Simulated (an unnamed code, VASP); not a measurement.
# Two plane-wave programs on RbCl

```
CELL_PARAMETERS angstrom
0.00000 3.30581 3.30581
3.30581 0.00000 3.30581
3.30581 3.30581 0.00000
ATOMIC_POSITIONS crystal
Rb 0.00000 0.00000 0.00000
Cl 0.50000 0.50000 0.50000
```

Alike in both runs: task single point; functional PBE; k mesh 6 × 6 × 6; occupations fermi-dirac, width 0.02 eV; no spin polarisation.

|  | VASP | unnamed code |
| --- | --- | --- |
| version | VASP 6.6.1 | unnamed code |
| potentials or method | VASP PAW PBE potentials, release 64 (Rb_sv, Cl) | plane waves, PAW |
| plane-wave cutoff (eV) | 500 | 420 |
| valence electrons in the cell | 16 | 16 |

```csv
,VASP,unnamed code,unnamed code less VASP
gap on the k mesh at the Fermi level (eV),4.95,4.96,+0.003
pressure (GPa),0.6,0.6,+0.01
```

With one functional, cell and mesh, what is left measures potentials, basis and numerics.

Run times:

- unnamed code: 0.85 s of wall time on 2 threads of an AMD EPYC 7R13 (Zen 3), started by `dft run input.yaml --threads 2 --pin off --max-ram 2211MiB --backend cpu --events-out ev --progress --plain --runs-dir out`.

Each time is that of a single run on a host shared with other jobs, which can slow it. A run may also have computed things that aren't shown. The unnamed code was a development build.
